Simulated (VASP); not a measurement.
# Sc2Br in VASP: a series of runs

The runs below take Sc2Br through single point, with PBE.

Program: VASP 6.6.1. These are calculated values, not measurements. Logs are shortened: lines on timing, memory, paths and dates and some standing lists are left out, and cuts for length are marked.

## 1. The cell of the first run

The cell holds a sheet with vacuum, 3 atoms: a = 5.077 Å, b = 5.077 Å, c = 25.980 Å, α = 90.00°, β = 90.00°, γ = 120.00°.

The cell was generated, and may not be a known phase.

## 2. Single point, PBE

Contents of INCAR:

```
SYSTEM = Sc2Br
PREC = Accurate ; ENCUT = 400
EDIFF = 1E-6 ; ISMEAR = 0
SIGMA = 0.1 ; LREAL = .FALSE.
LASPH = .TRUE. ; NELM = 120
ALGO = Normal ; ISIF = 2
LWAVE = .FALSE. ; LCHARG = .TRUE.
LDIPOL = .TRUE. ; IDIPOL = 3
DIPOL = 0.5 0.5 0.301 ; GGA = PE
LELF = .TRUE. ; LVHAR = .TRUE.
LVACPOTAV = .TRUE. ; NBANDS = 22
GGA_COMPAT = .FALSE. ; NELMDL = -8
```

Contents of KPOINTS:

```
regular mesh
0
G
  6 6 1
  0 0 0
```

Contents of POSCAR:

```
Sc2Br
1.0
    5.0773689528      0.0000000000      0.0000000000
   -2.5386844764      4.3971304975      0.0000000000
    0.0000000000      0.0000000000     25.9800844800
Sc Br
2 1
Direct
    0.3333333333      0.6666666667      0.2836030430
    0.6666666667      0.3333333333      0.2836030430
    0.0000000000      0.0000000000      0.3356000191
```

Potentials or basis: VASP PAW PBE potentials, release 64 (Sc_sv, Br).

The run is started by

```console
> cat potpaw_PBE.64/Sc_sv/POTCAR potpaw_PBE.64/Br/POTCAR > POTCAR
> mpirun -np 1 vasp_std > vasp.out
```

OUTCAR:

```text
SYSTEM = Sc2Br
   PREC = Accurate
   ENCUT = 400
   EDIFF = 1E-6
   ISMEAR = 0
   LREAL = .FALSE.
   LASPH = .TRUE.
   NELM = 120
   ISIF = 2
   GGA = PE
   NELMDL = -8

 ion  position               nearest neighbor table
   1  0.333  0.667  0.284-   2 2.93   2 2.93   2 2.93
   2  0.667  0.333  0.284-   1 2.93   1 2.93   1 2.93
   3  0.000  0.000  0.336-

  LATTYP: Found a hexagonal cell.
 ALAT       =     5.0773689528
 C/A-ratio  =     5.1168399857

  Lattice vectors:

 A1 = (   5.0773689528,   0.0000000000,   0.0000000000)
 A2 = (  -2.5386844764,   4.3971304975,   0.0000000000)
 A3 = (   0.0000000000,   0.0000000000,  25.9800844800)

Analysis of symmetry for initial positions (statically):
=====================================================================
 Subroutine PRICEL returns:
 Original cell was already a primitive cell.

 Routine SETGRP: Setting up the symmetry group for a
 hexagonal supercell.

 Subroutine GETGRP returns: Found 12 space group operations
 (whereof 12 operations were pure point group operations)
 out of a pool of 24 trial point group operations.

The static configuration has the point symmetry C_6v.

Analysis of symmetry for dynamics (positions and initial velocities):
=====================================================================
 Subroutine PRICEL returns:
 Original cell was already a primitive cell.

 Routine SETGRP: Setting up the symmetry group for a
 hexagonal supercell.

 Subroutine GETGRP returns: Found 12 space group operations
 (whereof 12 operations were pure point group operations)
 out of a pool of 24 trial point group operations.

The dynamic configuration has the point symmetry C_6v.

 Subroutine INISYM returns: Found 12 space group operations
 (whereof 12 operations are pure point group operations),
 and found     1 'primitive' translations

----------------------------------------------------------------------------------------

                                     Primitive cell

  volume of cell :     580.0276

  direct lattice vectors                    reciprocal lattice vectors
     5.077368953  0.000000000  0.000000000     0.196952400  0.113710521  0.000000000
    -2.538684476  4.397130498  0.000000000     0.000000000  0.227421042  0.000000000
[... 69 lines left out ...]
   EDIFF  = 0.1E-05   stopping-criterion for ELM
   LREAL  =      F    real-space projection
   EDIFFG = 0.1E-04   stopping-criterion for IOM
   NSW    =      0    number of steps for IOM
   IBRION =     -1    ionic relax: 0-MD 1-quasi-New 2-CG
   NFREE  =      0    steps in history (QN), initial steepest desc. (CG)
   ISIF   =      2    stress and relaxation
   ISYM   =      2    0-nonsym 1-usesym 2-fastsym
   POTIM  = 0.5000    time-step for ionic-motion
   TEBEG  =    0.0;   TEEND  =   0.0 temperature during run
   PSTRESS=    0.0 pullay stress
   NELECT =      29.0000    total number of electrons
   NUPDOWN=      -1.0000    fix difference up-down
   EMIN   =  10.00;   EMAX   =-10.00  energy-range for DOS
   EFERMI =   0.00;   METHOD = LEGACY
   ISMEAR =     0;   SIGMA  =   0.10  broadening in eV -4-tet -1-fermi 0-gaus
   EFERMI_NEDOS =   21; number of points for ismear=-14 and -15
   IALGO  =     38    algorithm
   IMIX   =      4    mixing-type and parameters
     AMIX     =   0.40;   BMIX     =  1.00
     AMIX_MAG =   1.60;   BMIX_MAG =  1.00
  volume/ion in A,a.u.               =     193.34      1304.74
  Fermi-wavevector in a.u.,A,eV,Ry     =   0.603103  1.139699  4.948886  0.363733
  Thomas-Fermi vector in A             =   1.655959
   LORBIT       =      0    0 simple, 1 ext, 2 COOP (PROOUT), +10 PAW based schemes
   GGA     = PE    functional components
   LHFCALC =     F    Hartree Fock is set to
   AEXX    =    0.0000 exact exchange contribution
   IVDW    =     0    specifies the selected vdW correction
   LEPSILON=     F    determine dielectric tensor
   LRPA    =     F    only Hartree local field effects (RPA)
 non-spin polarized calculation
 Gauss-broadening in eV      SIGMA  =   0.10
  energy-cutoff  :      400.00
  volume of cell :      580.03
 maximum number of plane-waves:     10570
 NGX is ok and might be reduce to    36
   NGX = 17   NGY = 17   NGZ = 85

 dipolmoment           0.000000      0.000000      0.000006 electrons x Angstroem

 number of electron      28.9999999 magnetization

 dipolmoment           0.000000      0.000000     -0.036258 electrons x Angstroem

 Free energy of the ion-electron system (eV)
  ---------------------------------------------------
  ext. energy  EPLUGINS =         0.00000000
  ---------------------------------------------------
  free energy    TOTEN  =       -11.74833730 eV

  energy without entropy =      -11.70601873  energy(sigma->0) =      -11.72717801

 E-fermi :  -2.6073     XC(G=0):  -1.8945

 val. band max:       -2.6093687302   @ k =   0.5000   0.0000   0.0000
 cond. band min:      -2.5742877673   @ k =   0.1667  -0.0000   0.0000
 fundamental gap:      0.0350809629
 Fermi energy:        -2.6072509064

 k-point     1 :       0.0000    0.0000    0.0000
  band No.  band energies     occupation
      1     -52.8577      2.00000
      2     -52.7546      2.00000
      3     -31.7427      2.00000
      4     -31.6496      2.00000
      5     -31.5296      2.00000
      6     -31.5296      2.00000
[... 164 lines left out ...]
     21      -0.2976      0.00000
     22      -0.1293      0.00000

------------------------ aborting loop because EDIFF is reached ----------------------------------------

  FORCE on cell =-STRESS in cart. coord.  units (eV):
  Direction    XX          YY          ZZ          XY          YZ          ZX
  --------------------------------------------------------------------------------------
  -------------------------------------------------------------------------------------
  Total        0.0092584      0.0092584     -0.0613509      0.0000000      0.0000000      0.0000000
  in kB        0.0255738      0.0255738     -0.1694662      0.0000000      0.0000000      0.0000000
  external PRESSURE =      -0.0394395 kB  Pullay stress =       0.0000000 kB

 VOLUME and BASIS-vectors are now :
 -----------------------------------------------------------------------------
  energy-cutoff  :      400.00
  volume of cell :      580.03
      direct lattice vectors                 reciprocal lattice vectors
     5.077368953  0.000000000  0.000000000     0.196952400  0.113710521  0.000000000
    -2.538684476  4.397130498  0.000000000     0.000000000  0.227421042  0.000000000
     0.000000000  0.000000000 25.980084480     0.000000000  0.000000000  0.038491022

 POSITION                                       TOTAL-FORCE (eV/Angst)
 -----------------------------------------------------------------------------------
     -0.00000      2.93142      7.36803        -0.000000      0.000000      0.001711
      2.53868      1.46571      7.36803         0.000000     -0.000000      0.001711
      0.00000      0.00000      8.71892        -0.000000     -0.000000     -0.003422
 -----------------------------------------------------------------------------------
    total drift:                               -0.000000     -0.000000     -0.000373

  FREE ENERGIE OF THE ION-ELECTRON SYSTEM (eV)
  ---------------------------------------------------
  free  energy   TOTEN  =       -11.7483373013 eV

  energy  without entropy=      -11.7060187269  energy(sigma->0) =      -11.72717801

 vacuum level on the upper side and lower side of the slab         0.991         1.285
```

OSZICAR:

```text
N       E                     dE             d eps       ncg     rms          rms(c)
DAV:   1     0.270428355105E+03    0.27043E+03   -0.10842E+04   444   0.725E+02
DAV:   2     0.215437526644E+02   -0.24888E+03   -0.23963E+03   420   0.353E+02
DAV:   3    -0.112164696765E+02   -0.32760E+02   -0.31800E+02   520   0.929E+01
[... 18 lines left out ...]
DAV:  22    -0.117483125171E+02   -0.25714E-04   -0.73016E-07   296   0.410E-03    0.696E-04
DAV:  23    -0.117483269416E+02   -0.14424E-04   -0.80310E-07   302   0.370E-03    0.572E-04
DAV:  24    -0.117483328324E+02   -0.58908E-05   -0.18105E-07   264   0.192E-03    0.221E-04
DAV:  25    -0.117483366768E+02   -0.38444E-05   -0.21137E-07   274   0.202E-03    0.155E-04
DAV:  26    -0.117483373013E+02   -0.62455E-06   -0.41682E-08   268   0.159E-03
   1 F= -.11748337E+02 E0= -.11727178E+02  d E =-.423186E-01
```

It took 3 min on 1 thread of Intel Xeon 8481C, shared host; peak memory 0.52 GiB.

Results:

| Item | Value |
| --- | --- |
| Free energy | -11.7483 eV |
| Largest force | 0.003 eV/Å |
| Band gap on the k mesh | zero (an odd number of electrons rules out a gap without spin polarisation) |

Forces on the atoms (eV/Å):
```
Sc   0.000  0.000  0.002
Sc   0.000  0.000  0.002
Br   0.000  0.000 -0.003
```

Levels at points of the mesh, in eV from the Fermi level:
```tsv
k point	band 13	band 14	band 15	band 16	band 17	band 18
(0.00, 0.00, 0.00)	-1.67	0.17	0.17	0.46	0.66	0.66
(0.50, 0.00, 0.00)	-0.62	-0.45	0.00	0.05	0.46	0.70
```

## 3. Single point, PBE, collinear spin

Contents of INCAR:

```
  PREC = Accurate
  ENCUT = 400
  EDIFF = 1E-6
  ISMEAR = 0
  SIGMA = 0.1
  LREAL = False
  LASPH = True
  NELM = 200
  ALGO = Normal
  ISIF = 2
  LWAVE = False
  LCHARG = False
  ISPIN = 2
  MAGMOM = 1 1 0
  LORBIT = 11
  LMAXMIX = 4
  LDIPOL = True
  IDIPOL = 3
  DIPOL = 0.5 0.5 0.301
  GGA = PE
  NBANDS = 26
  GGA_COMPAT = False
  NELMDL = -8
```

Contents of KPOINTS:

```
regular mesh
0
Gamma
  6 6 1
```

POSCAR is that of step 2.

Potentials or basis: VASP PAW PBE potentials, release 64 (Sc_sv, Br).

The run is started by

```console
> cat potpaw_PBE.64/Sc_sv/POTCAR potpaw_PBE.64/Br/POTCAR > POTCAR
> mpirun -np 1 vasp_std > vasp.out
```

It took 10 min on 1 thread of Intel Xeon (Emerald Rapids), shared host; peak memory 0.74 GiB.

Results (log left out):

| Quantity | Value |
| --- | --- |
| Free energy | -11.9922 eV |
| Largest force | 0.319 eV/Å |
| Net moment | 3.94 μB per cell |
| Site moments | Sc +1.28; Br +0.01 μB |
| Valence electrons inside the program's atomic spheres | Sc 9.46; Br 4.82 |

Forces on the atoms (eV/Å):
```
Sc   0.000  0.000  0.160
Sc   0.000  0.000  0.160
Br   0.000  0.000 -0.319
```

Levels at points of the mesh, in eV from the Fermi level:
Spin up:
| k point | band 15 | band 16 | band 17 | band 18 | band 19 | band 20 |
| --- | --- | --- | --- | --- | --- | --- |
| (0.00, 0.00, 0.00) | -0.30 | 0.03 | 0.03 | 0.23 | 0.43 | 0.73 |
| (0.50, 0.00, 0.00) | -0.50 | -0.48 | -0.05 | 0.53 | 0.60 | 1.36 |
Spin down:
| k point | band 11 | band 12 | band 13 | band 14 | band 15 | band 16 |
| --- | --- | --- | --- | --- | --- | --- |
| (0.00, 0.00, 0.00) | -4.85 | -4.77 | -1.15 | 0.96 | 0.96 | 1.04 |
| (0.50, 0.00, 0.00) | -4.92 | -4.52 | 0.28 | 0.36 | 0.71 | 0.98 |

The gap in the log of VASP goes by the Fermi energy; the results here count the filled bands.